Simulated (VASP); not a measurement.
# Si (P6mm) in VASP: single point with r2SCAN

Aim: the single point of Si with r2SCAN.

All numbers are computed with VASP 6.6.1; they aren't measurements. Logs are shortened: lines on timing, memory, paths and dates and some standing lists are left out, and cuts for length are marked.

## Step 1: The cell of the first run

The structure is hexagonal, space group P6mm (No. 183). Conventional cell: a = 5.258 Å, b = 5.258 Å, c = 4.988 Å, α = 90.00°, β = 90.00°, γ = 120.00°. Si (site symmetry 6mm) has 8 Si at 2.34 to 2.64 Å within 3.1 Å. Within 3.1 Å of Si (site symmetry 6mm) lie 8 Si at 2.34 to 2.64 Å. Si (site symmetry 2mm) has 8 Si at 2.49 to 2.63 Å within 3.3 Å. Si (site symmetry 2mm) has 8 Si at 2.49 to 2.63 Å within 3.3 Å.

## Step 2: Single point, r2SCAN (atom 1 (Si) moved +0.150 Å towards its neighbour atom 2 (Si) at 2.494 Å)

POSCAR

```
Si
1.0
    0.0000000000      0.0000000000     -4.9875981478
    2.6290009032     -4.5535631373      0.0000000000
   -5.2580018062     -0.0000000001      0.0000000000
Si
8
Direct
    0.4699254039      0.5000000000      0.5000000000
    0.0000000000      0.5000000000      0.5000000000
    0.5000000000      0.0000000000      0.5000000000
    0.0000000000      0.0000000000      0.5000000000
    0.5000000000      0.5000000000      0.0000000000
    0.0000000000      0.5000000000      0.0000000000
    0.5000000000      0.0000000000      0.0000000000
    0.0000000000      0.0000000000      0.0000000000
```

INCAR.step1

```
SYSTEM = Si
ALGO     = Normal         ! electronic algorithm
EDIFF    = 1E-4           ! SCF threshold, eV
ENCUT    = 520            ! plane-wave cutoff, eV
GGA      = PE             ! functional
ISMEAR   = 0              ! smearing method
LASPH    = .True.         ! aspherical terms in the spheres
LCHARG   = .False.        ! write CHGCAR
LREAL    = .False.        ! projectors in reciprocal space
LWAVE    = .True.         ! write WAVECAR
NBANDS   = 26             ! bands
NELM     = 60             ! most SCF steps
PREC     = Accurate       ! precision mode
SIGMA    = 0.15           ! smearing width, eV
```

INCAR.step2

```
SYSTEM = Si
ALGO     = Normal         ! electronic algorithm
EDIFF    = 1E-6           ! SCF threshold, eV
ENCUT    = 520            ! plane-wave cutoff, eV
ISIF     = 2              ! what is computed and relaxed
ISMEAR   = 0              ! smearing method
ISTART   = 1            
LASPH    = .True.         ! aspherical terms in the spheres
LCHARG   = .False.        ! write CHGCAR
LMIXTAU  = .True.       
LREAL    = .False.        ! projectors in reciprocal space
LWAVE    = .False.        ! write WAVECAR
METAGGA  = R2SCAN         ! meta-GGA
NBANDS   = 26             ! bands
NELM     = 60             ! most SCF steps
PREC     = Accurate       ! precision mode
SIGMA    = 0.15           ! smearing width, eV
```

KPOINTS

```
k-points
0
Gamma
  12 12 12
  0 0 0
```

Potentials or basis: VASP PAW PBE potentials, release 64 (Si).

The run is started by

```sh
> cat potpaw_PBE.64/Si/POTCAR > POTCAR
> cp INCAR.step1 INCAR
> mpirun -np 1 vasp_std > vasp.out
> cp INCAR.step2 INCAR
> mpirun -np 1 vasp_std > vasp.out
```

OUTCAR:

```text
SYSTEM = Si
   EDIFF = 1E-6
   ENCUT = 520
   ISIF = 2
   ISMEAR = 0
   ISTART = 1
   LASPH = .True.
   LREAL = .False.
   METAGGA = R2SCAN
   NELM = 60
   PREC = Accurate

 ion  position               nearest neighbor table
   1  0.470  0.500  0.500-   2 2.34   5 2.63   5 2.63   7 2.63   7 2.63   3 2.63   3 2.63   2 2.64

   2  0.000  0.500  0.500-   1 2.34   6 2.63   6 2.63   8 2.63   8 2.63   4 2.63   4 2.63   1 2.64

   3  0.500  0.000  0.500-   4 2.49   4 2.49   7 2.63   7 2.63   5 2.63   5 2.63   1 2.63   1 2.63

   4  0.000  0.000  0.500-   3 2.49   3 2.49   8 2.63   8 2.63   6 2.63   6 2.63   2 2.63   2 2.63

   5  0.500  0.500  0.000-   6 2.49   6 2.49   3 2.63   3 2.63   7 2.63   7 2.63   1 2.63   1 2.63

   6  0.000  0.500  0.000-   5 2.49   5 2.49   2 2.63   2 2.63   4 2.63   4 2.63   8 2.63   8 2.63

   7  0.500  0.000  0.000-   8 2.49   8 2.49   3 2.63   3 2.63   5 2.63   5 2.63   1 2.63   1 2.63

   8  0.000  0.000  0.000-   7 2.49   7 2.49   4 2.63   4 2.63   2 2.63   2 2.63   6 2.63   6 2.63

  LATTYP: Found a hexagonal cell.
 ALAT       =     5.2580018062
 C/A-ratio  =     0.9485729240

  Lattice vectors:

 A1 = (   2.6290009032,  -4.5535631373,   0.0000000000)
 A2 = (  -5.2580018062,  -0.0000000001,   0.0000000000)
 A3 = (   0.0000000000,   0.0000000000,  -4.9875981478)

Analysis of symmetry for initial positions (statically):
=====================================================================
 Subroutine PRICEL returns:
 Original cell was already a primitive cell.

 Routine SETGRP: Setting up the symmetry group for a
 hexagonal supercell.

 Subroutine GETGRP returns: Found 12 space group operations
 (whereof  4 operations were pure point group operations)
 out of a pool of 24 trial point group operations.

The static configuration has the point symmetry C_2v.
 The point group associated with its full space group is C_6v.

Analysis of symmetry for dynamics (positions and initial velocities):
=====================================================================
 Subroutine PRICEL returns:
 Original cell was already a primitive cell.

 Routine SETGRP: Setting up the symmetry group for a
 hexagonal supercell.

 Subroutine GETGRP returns: Found 12 space group operations
 (whereof  4 operations were pure point group operations)
 out of a pool of 24 trial point group operations.

The dynamic configuration has the point symmetry C_2v.
 The point group associated with its full space group is C_6v.

 Subroutine INISYM returns: Found 12 space group operations
 (whereof  4 operations are pure point group operations),
 and found     1 'primitive' translations

----------------------------------------------------------------------------------------

                                     Primitive cell

  volume of cell :     119.4163

  direct lattice vectors                    reciprocal lattice vectors
     0.000000000  0.000000000 -4.987598148     0.000000000  0.000000000 -0.200497308
     2.629000903 -4.553563137  0.000000000     0.000000000 -0.219608243  0.000000000
    -5.258001806 -0.000000000  0.000000000    -0.190186317 -0.109804122  0.000000000

  length of vectors
     4.987598148  5.258001806  5.258001806     0.200497308  0.219608243  0.219608243

  position of ions in fractional coordinates (direct lattice)
     0.469925404  0.500000000  0.500000000
     0.000000000  0.500000000  0.500000000
     0.500000000  0.000000000  0.500000000
     0.000000000  0.000000000  0.500000000
     0.500000000  0.500000000  0.000000000
     0.000000000  0.500000000  0.000000000
     0.500000000  0.000000000  0.000000000
     0.000000000  0.000000000  0.000000000

  ion indices of the primitive-cell ions
   primitive index   ion index
                 1           1
                 2           2
                 3           3
                 4           4
                 5           5
                 6           6
                 7           7
                 8           8

----------------------------------------------------------------------------------------

 KPOINTS: k-points

Automatic generation of k-mesh.
 Grid dimensions read from file:
 generate k-points for:   12   12   12

 Generating k-lattice:

  Cartesian coordinates                     Fractional coordinates (reciprocal lattice)
     0.000000000  0.000000000 -0.016708109     0.083333333  0.000000000  0.000000000
     0.000000000 -0.018300687  0.000000000     0.000000000  0.083333333  0.000000000
    -0.015848860 -0.009150343  0.000000000     0.000000000  0.000000000  0.083333333

  Length of vectors
     0.016708109  0.018300687  0.018300687

  Shift w.r.t. Gamma in fractional coordinates (k-lattice)
     0.000000000  0.000000000  0.000000000

 Subroutine IBZKPT returns following result:
 ===========================================

 Found    133 irreducible k-points:

 Following reciprocal coordinates:
            Coordinates               Weight
  0.000000  0.000000  0.000000      1.000000
  0.083333  0.000000  0.000000      2.000000
  0.166667  0.000000  0.000000      2.000000
  0.250000  0.000000  0.000000      2.000000
  0.333333  0.000000  0.000000      2.000000
  0.416667  0.000000  0.000000      2.000000
[... 16 lines left out ...]
  0.083333  0.250000 -0.000000     12.000000
  0.166667  0.250000 -0.000000     12.000000
 [... further k-points ...]
   k-points           NKPTS =    133   k-points in BZ     NKDIM =    133   number of bands    NBANDS=     26
   number of dos      NEDOS =    301   number of ions     NIONS =      8
   total plane-waves  NPLWV =  64000
   dimension x,y,z NGX =    40 NGY =   40 NGZ =   40
   dimension x,y,z NGXF=    80 NGYF=   80 NGZF=   80
   ions per type =               8
   NGX,Y,Z   is equivalent  to a cutoff of  13.33, 12.65, 12.65 a.u.
   NGXF,Y,Z  is equivalent  to a cutoff of  26.67, 25.29, 25.29 a.u.
 SYSTEM =  Si
   PREC   = accura    normal or accurate (medium, high low for compatibility)
   ISTART =      1    job   : 0-new  1-cont  2-samecut
   ICHARG =      0    charge: 1-file 2-atom 10-const
   ISPIN  =      1    spin polarized calculation?
   LNONCOLLINEAR =      F non collinear calculations
   LSORBIT =      F    spin-orbit coupling
   LASPH  =      T    aspherical Exc in radial PAW
   ENCUT  =  520.0 eV  38.22 Ry    6.18 a.u.   9.27  9.78  9.78*2*pi/ulx,y,z
   NELM   =     60;   NELMIN=  2; NELMDL=  0     # of ELM steps
   EDIFF  = 0.1E-05   stopping-criterion for ELM
   LREAL  =      F    real-space projection
   EDIFFG = 0.1E-04   stopping-criterion for IOM
   NSW    =      0    number of steps for IOM
   IBRION =     -1    ionic relax: 0-MD 1-quasi-New 2-CG
   NFREE  =      0    steps in history (QN), initial steepest desc. (CG)
   ISIF   =      2    stress and relaxation
   ISYM   =      2    0-nonsym 1-usesym 2-fastsym
   POTIM  = 0.5000    time-step for ionic-motion
   TEBEG  =    0.0;   TEEND  =   0.0 temperature during run
   PSTRESS=    0.0 pullay stress
   NELECT =      32.0000    total number of electrons
   NUPDOWN=      -1.0000    fix difference up-down
   EMIN   =  10.00;   EMAX   =-10.00  energy-range for DOS
   EFERMI =   0.00;   METHOD = LEGACY
   ISMEAR =     0;   SIGMA  =   0.15  broadening in eV -4-tet -1-fermi 0-gaus
   EFERMI_NEDOS =   21; number of points for ismear=-14 and -15
   IALGO  =     38    algorithm
   IMIX   =      4    mixing-type and parameters
     AMIX     =   0.40;   BMIX     =  1.00
     AMIX_MAG =   1.60;   BMIX_MAG =  1.00
  volume/ion in A,a.u.               =      14.93       100.73
  Fermi-wavevector in a.u.,A,eV,Ry     =   1.055448  1.994508 15.156498  1.113971
  Thomas-Fermi vector in A             =   2.190647
   LORBIT       =      0    0 simple, 1 ext, 2 COOP (PROOUT), +10 PAW based schemes
   METAGGA = R2SCAN    functional components
   LHFCALC =     F    Hartree Fock is set to
   AEXX    =    0.0000 exact exchange contribution
   IVDW    =     0    specifies the selected vdW correction
   LEPSILON=     F    determine dielectric tensor
   LRPA    =     F    only Hartree local field effects (RPA)
 non-spin polarized calculation
 Gauss-broadening in eV      SIGMA  =   0.15
  energy-cutoff  :      520.00
  volume of cell :      119.42
 maximum number of plane-waves:      3253
 NGX is ok and might be reduce to    40

 number of electron      31.9999999 magnetization

 Free energy of the ion-electron system (eV)
  ---------------------------------------------------
  ext. energy  EPLUGINS =         0.00000000
  ---------------------------------------------------
  free energy    TOTEN  =       -66.55231785 eV

  energy without entropy =      -66.52123115  energy(sigma->0) =      -66.53677450

 E-fermi :   9.5169     XC(G=0): -11.5877

 val. band max:        9.4989190831   @ k =   0.1667   0.1667   0.0833
 cond. band min:       9.5224033522   @ k =   0.5000   0.4167   0.0000
 fundamental gap:      0.0234842691
 Fermi energy:         9.5169294821

 k-point     1 :       0.0000    0.0000    0.0000
  band No.  band energies     occupation
      1      -5.2863      2.00000
      2      -0.3119      2.00000
      3       1.3959      2.00000
      4       1.5907      2.00000
      5       1.5907      2.00000
      6       2.1579      2.00000
[... 18 lines left out ...]
     25      16.4004      0.00000
     26      16.4058      0.00000

 k-point     2 :       0.0833    0.0000    0.0000
  band No.  band energies     occupation
      1      -5.2446      2.00000
      2      -0.6431      2.00000
      3       1.5033      2.00000
      4       1.6324      2.00000
      5       1.6324      2.00000
      6       2.4169      2.00000
[... 18 lines left out ...]
     25      15.7929      0.00000
     26      16.3816      0.00000

 k-point     3 :       0.1667    0.0000    0.0000
  band No.  band energies     occupation
      1      -5.1197      2.00000
      2      -1.2984      2.00000
      3       1.6737      2.00000
      4       1.7575      2.00000
      5       1.7575      2.00000
      6       2.5299      2.00000
[... 18 lines left out ...]
     25      15.1574      0.00000
     26      16.2563      0.00000

 k-point     4 :       0.2500    0.0000    0.0000
  band No.  band energies     occupation
      1      -4.9123      2.00000
      2      -1.9953      2.00000
      3       1.8902      2.00000
      4       1.9655      2.00000
      5       1.9655      2.00000
      6       2.7167      2.00000
[... 18 lines left out ...]
     25      15.3376      0.00000
     26      15.9993      0.00000
[... 496 lines left out ...]
      1      -4.8255      2.00000
      2      -1.1879      2.00000
      3       0.1455      2.00000
      4       0.5663      2.00000
      5       0.6011      2.00000
      6       2.4366      2.00000
[... 18 lines left out ...]
     25      15.4094      0.00000
     26      15.8590      0.00000

 k-point    23 :       0.0833    0.2500   -0.0000
  band No.  band energies     occupation
      1      -4.7839      2.00000
      2      -1.1482      2.00000
      3      -0.1866      2.00000
      4       0.6170      2.00000
      5       0.6418      2.00000
      6       2.8322      2.00000
[... 18 lines left out ...]
     25      15.4456      0.00000
     26      15.6924      0.00000

 k-point    24 :       0.1667    0.2500   -0.0000
  band No.  band energies     occupation
      1      -4.6593      2.00000
      2      -1.0437      2.00000
      3      -0.8221      2.00000
      4       0.7420      2.00000
      5       0.7637      2.00000
      6       2.7416      2.00000
[... 18 lines left out ...]
     25      15.3550      0.00000
     26      15.3625      0.00000

 [... further k-points ...]

------------------------ aborting loop because EDIFF is reached ----------------------------------------

  FORCE on cell =-STRESS in cart. coord.  units (eV):
  Direction    XX          YY          ZZ          XY          YZ          ZX
  --------------------------------------------------------------------------------------
  -------------------------------------------------------------------------------------
  Total        0.5524573      0.5524573     -0.3782453     -0.0000000      0.0000000      0.0000000
  in kB        7.4121770      7.4121770     -5.0748194     -0.0000000      0.0000000      0.0000000
  external PRESSURE =       3.2498448 kB  Pullay stress =       0.0000000 kB

 VOLUME and BASIS-vectors are now :
 -----------------------------------------------------------------------------
  energy-cutoff  :      520.00
  volume of cell :      119.42
      direct lattice vectors                 reciprocal lattice vectors
     0.000000000  0.000000000 -4.987598148     0.000000000  0.000000000 -0.200497308
     2.629000903 -4.553563137  0.000000000     0.000000000 -0.219608243  0.000000000
    -5.258001806 -0.000000000  0.000000000    -0.190186317 -0.109804122  0.000000000

 POSITION                                       TOTAL-FORCE (eV/Angst)
 -----------------------------------------------------------------------------------
     -1.31450     -2.27678     -2.34380         0.000000     -0.000000     -1.069994
     -1.31450     -2.27678      0.00000         0.000000      0.000000      0.750175
     -2.62900     -0.00000     -2.49380         0.000000      0.000000      0.002239
     -2.62900     -0.00000      0.00000         0.000000      0.000000      0.104368
      1.31450     -2.27678     -2.49380         0.000000      0.000000      0.002239
      1.31450     -2.27678      0.00000         0.000000      0.000000      0.104368
      0.00000      0.00000     -2.49380        -0.000000      0.000000      0.002239
      0.00000      0.00000      0.00000         0.000000      0.000000      0.104368
 -----------------------------------------------------------------------------------
    total drift:                                0.000000     -0.000000     -0.000294

  FREE ENERGIE OF THE ION-ELECTRON SYSTEM (eV)
  ---------------------------------------------------
  free  energy   TOTEN  =       -66.5523178476 eV

  energy  without entropy=      -66.5212311462  energy(sigma->0) =      -66.53677450
```

Wall time 17 min (1 thread of Intel Xeon Platinum 8259CL at 2.50GHz (Skylake/Cascade Lake), shared host); peak memory 0.43 GiB.

Results:

```
Free energy            : -66.5523 eV
Pressure               : 0.3 GPa
Largest force          : 1.070 eV/Å
Band gap on the k mesh : zero (bands 16 and 17 overlap by 3.45 eV)
```

Forces in eV/Å, atoms in the order of the input:
```
Si   0.000  0.000 -1.070
Si   0.000  0.000  0.750
Si   0.000  0.000  0.002
Si   0.000  0.000  0.104
Si   0.000  0.000  0.002
Si   0.000  0.000  0.104
Si   0.000  0.000  0.002
Si   0.000  0.000  0.104
```

Caveat: the cell differs from its parent crystal (atom 1 (Si) moved +0.150 Å towards its neighbour atom 2 (Si) at 2.494 Å); the PAW data sets were made with another functional, which shifts forces and pressure a little.

The gap in the log of VASP goes by the Fermi energy; the results here count the filled bands.